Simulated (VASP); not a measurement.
# TiC (Fmmm) in VASP: single point with PBEsol

Aim: the single point of TiC with PBEsol.

Program: VASP 6.6.1. These are calculated values, not measurements. Logs are shortened: lines on timing, memory, paths and dates and some standing lists are left out, and cuts for length are marked.

### Step 1. The cell of the first run

Symmetry: Fmmm, No. 69, orthorhombic system. The conventional cell has a = 4.213 Å, b = 4.293 Å, c = 4.374 Å, α = 90.00°, β = 90.00°, γ = 90.00°. Within 2.8 Å of Ti (site symmetry mmm) lie 6 C at 2.11 to 2.19 Å. Within 2.8 Å of C (site symmetry mmm) lie 6 Ti at 2.11 to 2.19 Å.

### Step 2. Single point, PBEsol (strain +0.0187 x Voigt [1, -1, 0, 0, 0, 0])

INCAR reads:

```
ALGO = Normal
EDIFF = 1E-6
ENCUT = 520
GGA = PS
ISIF = 2
ISMEAR = 0
LASPH = True
LCHARG = False
LREAL = False
LWAVE = False
NBANDS = 15
NELM = 60
PREC = Accurate
SIGMA = 0.15
```

KPOINTS reads:

```
k-points
0
Gamma
  24 24 24
```

POSCAR reads:

```
TiC
1.0
    0.0000000000      2.1065424495      2.1466854677
    2.1868284859      0.0000000000      2.1466854677
    2.1868284859      2.1065424495      0.0000000000
Ti C
1 1
Direct
    0.0000000000      0.0000000000      0.0000000000
    0.5000000000      0.5000000000      0.5000000000
```

Potentials or basis: VASP PAW PBE potentials, release 64 (Ti_sv, C).

Launch:

```bash
cat potpaw_PBE.64/Ti_sv/POTCAR potpaw_PBE.64/C/POTCAR > POTCAR
mpirun -np 1 vasp_std > vasp.out
```

OUTCAR:

```text
EDIFF = 1E-6
   ENCUT = 520
   GGA = PS
   ISIF = 2
   ISMEAR = 0
   LASPH = True
   LREAL = False
   NELM = 60
   PREC = Accurate

 ion  position               nearest neighbor table
   1  0.000  0.000  0.000-   2 2.11   2 2.11   2 2.15   2 2.15   2 2.19   2 2.19
   2  0.500  0.500  0.500-   1 2.11   1 2.11   1 2.15   1 2.15   1 2.19   1 2.19

  LATTYP: Found a face centered orthorhombic cell.
 ALAT       =     4.2130848990
 B/A-ratio  =     1.0190563538
 C/A-ratio  =     1.0381127076

  Lattice vectors:

 A1 = (  -2.1868284859,   0.0000000000,  -2.1466854677)
 A2 = (  -2.1868284859,   2.1065424495,   0.0000000000)
 A3 = (   0.0000000000,   2.1065424495,  -2.1466854677)

Analysis of symmetry for initial positions (statically):
=====================================================================
 Subroutine PRICEL returns:
 Original cell was already a primitive cell.

 Routine SETGRP: Setting up the symmetry group for a
 face centered orthorhombic supercell.

 Subroutine GETGRP returns: Found  8 space group operations
 (whereof  8 operations were pure point group operations)
 out of a pool of  8 trial point group operations.

The static configuration has the point symmetry D_2h.

Analysis of symmetry for dynamics (positions and initial velocities):
=====================================================================
 Subroutine PRICEL returns:
 Original cell was already a primitive cell.

 Routine SETGRP: Setting up the symmetry group for a
 face centered orthorhombic supercell.

 Subroutine GETGRP returns: Found  8 space group operations
 (whereof  8 operations were pure point group operations)
 out of a pool of  8 trial point group operations.

The dynamic configuration has the point symmetry D_2h.

 Subroutine INISYM returns: Found  8 space group operations
 (whereof  8 operations are pure point group operations),
 and found     1 'primitive' translations

----------------------------------------------------------------------------------------

                                     Primitive cell

  volume of cell :      19.7780

  direct lattice vectors                    reciprocal lattice vectors
     0.000000000  2.106542450  2.146685468    -0.228641616  0.237355768  0.232917215
     2.186828486  0.000000000  2.146685468     0.228641616 -0.237355768  0.232917215
     2.186828486  2.106542450  0.000000000     0.228641616  0.237355768 -0.232917215

  length of vectors
[... 92 lines left out ...]
   PSTRESS=    0.0 pullay stress
   NELECT =      16.0000    total number of electrons
   NUPDOWN=      -1.0000    fix difference up-down
   EMIN   =  10.00;   EMAX   =-10.00  energy-range for DOS
   EFERMI =   0.00;   METHOD = LEGACY
   ISMEAR =     0;   SIGMA  =   0.15  broadening in eV -4-tet -1-fermi 0-gaus
   EFERMI_NEDOS =   21; number of points for ismear=-14 and -15
   IALGO  =     38    algorithm
   IMIX   =      4    mixing-type and parameters
     AMIX     =   0.40;   BMIX     =  1.00
     AMIX_MAG =   1.60;   BMIX_MAG =  1.00
  volume/ion in A,a.u.               =       9.89        66.73
  Fermi-wavevector in a.u.,A,eV,Ry     =   1.525412  2.882610 31.659131  2.326881
  Thomas-Fermi vector in A             =   2.633585
   LORBIT       =      0    0 simple, 1 ext, 2 COOP (PROOUT), +10 PAW based schemes
   GGA     = PS    functional components
   LHFCALC =     F    Hartree Fock is set to
   AEXX    =    0.0000 exact exchange contribution
   IVDW    =     0    specifies the selected vdW correction
   LEPSILON=     F    determine dielectric tensor
   LRPA    =     F    only Hartree local field effects (RPA)
 non-spin polarized calculation
 Gauss-broadening in eV      SIGMA  =   0.15
  energy-cutoff  :      520.00
  volume of cell :       19.78
 maximum number of plane-waves:       548
   NGX = 11   NGY = 11   NGZ = 11

 number of electron      16.0000002 magnetization

 Free energy of the ion-electron system (eV)
  ---------------------------------------------------
  ext. energy  EPLUGINS =         0.00000000
  ---------------------------------------------------
  free energy    TOTEN  =       -19.78503705 eV

  energy without entropy =      -19.78168589  energy(sigma->0) =      -19.78336147

 E-fermi :   9.6201     XC(G=0): -12.9978

 val. band max:        9.6183089509   @ k =   0.2500   0.2917   0.0417
 cond. band min:       9.6214639886   @ k =  -0.0833  -0.0000   0.0417
 fundamental gap:      0.0031550378
 Fermi energy:         9.6200730194

 k-point     1 :       0.0000    0.0000    0.0000
  band No.  band energies     occupation
      1     -46.6285      2.00000
      2     -22.7658      2.00000
      3     -22.7381      2.00000
      4     -22.7188      2.00000
      5      -2.8733      2.00000
      6      10.1519      0.00000
      7      10.2974      0.00000
      8      10.4407      0.00000
      9      11.2652      0.00000
     10      11.2814      0.00000
     11      11.3563      0.00000
     12      11.4389      0.00000
     13      11.5157      0.00000
     14      20.5244      0.00000
[... 401 lines left out ...]
      2     -23.2826      2.00000
      3     -22.8239      2.00000
      4     -22.7703      2.00000
      5       0.5408      2.00000
      6       3.9340      2.00000
      7       6.6503      2.00000
      8       6.7497      2.00000
      9      12.4519      0.00000
     10      12.6457      0.00000
     11      13.7512      0.00000
     12      17.5395      0.00000
     13      18.0342      0.00000
     14      18.4898      0.00000
     15      24.6126      0.00000

 [... further k-points ...]

------------------------ aborting loop because EDIFF is reached ----------------------------------------

  FORCE on cell =-STRESS in cart. coord.  units (eV):
  Direction    XX          YY          ZZ          XY          YZ          ZX
  --------------------------------------------------------------------------------------
  -------------------------------------------------------------------------------------
  Total       -0.8653403      1.1461019      0.0439740      0.0000000      0.0000000      0.0000000
  in kB      -70.0993787     92.8432781      3.5622377      0.0000000      0.0000000      0.0000000
  external PRESSURE =       8.7687124 kB  Pullay stress =       0.0000000 kB

 VOLUME and BASIS-vectors are now :
 -----------------------------------------------------------------------------
  energy-cutoff  :      520.00
  volume of cell :       19.78
      direct lattice vectors                 reciprocal lattice vectors
     0.000000000  2.106542450  2.146685468    -0.228641616  0.237355768  0.232917215
     2.186828486  0.000000000  2.146685468     0.228641616 -0.237355768  0.232917215
     2.186828486  2.106542450  0.000000000     0.228641616  0.237355768 -0.232917215

 POSITION                                       TOTAL-FORCE (eV/Angst)
 -----------------------------------------------------------------------------------
      0.00000      0.00000      0.00000         0.000000      0.000000      0.000000
      2.18683      2.10654      2.14669        -0.000000      0.000000     -0.000000
 -----------------------------------------------------------------------------------
    total drift:                                0.000000     -0.000000     -0.000000

  FREE ENERGIE OF THE ION-ELECTRON SYSTEM (eV)
  ---------------------------------------------------
  free  energy   TOTEN  =       -19.7850370521 eV

  energy  without entropy=      -19.7816858871  energy(sigma->0) =      -19.78336147
```

OSZICAR:

```text
N       E                     dE             d eps       ncg     rms          rms(c)
DAV:   1     0.116305672012E+03    0.11631E+03   -0.79404E+03 59110   0.128E+03
DAV:   2    -0.177088500469E+02   -0.13401E+03   -0.12550E+03 62999   0.334E+02
DAV:   3    -0.249002645356E+02   -0.71914E+01   -0.70703E+01 76228   0.763E+01
DAV:   4    -0.251329145309E+02   -0.23265E+00   -0.23243E+00 74265   0.126E+01
DAV:   5    -0.251386377210E+02   -0.57232E-02   -0.57218E-02 76817   0.172E+00    0.190E+01
DAV:   6    -0.203147035028E+02    0.48239E+01   -0.11009E+01 83961   0.561E+01    0.657E+00
DAV:   7    -0.198207510902E+02    0.49395E+00   -0.18323E+00 69132   0.192E+01    0.520E+00
DAV:   8    -0.197869866943E+02    0.33764E-01   -0.11978E-01 69200   0.431E+00    0.262E+00
DAV:   9    -0.197892008760E+02   -0.22142E-02   -0.68771E-02 77438   0.293E+00    0.908E-01
DAV:  10    -0.197862932894E+02    0.29076E-02   -0.91356E-03 77820   0.142E+00    0.558E-01
DAV:  11    -0.197850661132E+02    0.12272E-02   -0.27249E-03 68453   0.737E-01    0.583E-02
DAV:  12    -0.197850385078E+02    0.27605E-04   -0.23317E-04 67199   0.185E-01    0.253E-02
DAV:  13    -0.197850372494E+02    0.12584E-05   -0.90827E-06 74704   0.285E-02    0.392E-03
DAV:  14    -0.197850370521E+02    0.19730E-06   -0.37343E-07 46187   0.102E-02
   1 F= -.19785037E+02 E0= -.19783361E+02  d E =-.335117E-02
```

It took 3.2 min on 1 thread of Intel Xeon 6975P-C (Granite Rapids), shared host; peak memory 0.65 GiB.

What came out:

- Free energy: -19.7850 eV
- Pressure: 0.9 GPa
- Band gap on the k mesh: zero (bands 8 and 9 overlap by 1.42 eV)

Stress tensor (GPa, compression positive):
```
-7.01  0.00  0.00
 0.00  9.28  0.00
 0.00  0.00  0.36
```

Levels at points of the mesh, in eV from the Fermi level:
| k point | band 4 | band 5 | band 6 | band 7 | band 8 | band 9 | band 10 | band 11 | band 12 | band 13 |
| --- | --- | --- | --- | --- | --- | --- | --- | --- | --- | --- |
| (0.00, 0.00, 0.00) | -32.34 | -12.49 | 0.53 | 0.68 | 0.82 | 1.65 | 1.66 | 1.74 | 1.82 | 1.90 |
| (0.50, 0.00, 0.00) | -32.39 | -8.83 | -6.00 | -3.02 | -2.96 | 2.96 | 3.11 | 4.28 | 8.23 | 8.29 |
| (0.50, 0.50, 0.00) | -32.55 | -10.17 | -3.46 | -1.75 | -0.01 | 0.03 | 2.82 | 3.53 | 3.78 | 6.13 |
| (0.50, 0.00, 0.50) | -32.58 | -10.14 | -3.24 | -1.79 | -0.15 | -0.14 | 2.84 | 3.60 | 3.73 | 6.31 |
| (0.00, 0.50, 0.50) | -32.52 | -10.21 | -3.66 | -1.72 | 0.13 | 0.16 | 2.83 | 3.59 | 3.70 | 5.95 |

Caveat: the cell differs from its parent crystal (strain +0.0187 x Voigt [1, -1, 0, 0, 0, 0]); the stress differs along the axes, from -7 to 9 GPa; the PAW data sets were made with another functional, which shifts forces and pressure a little.
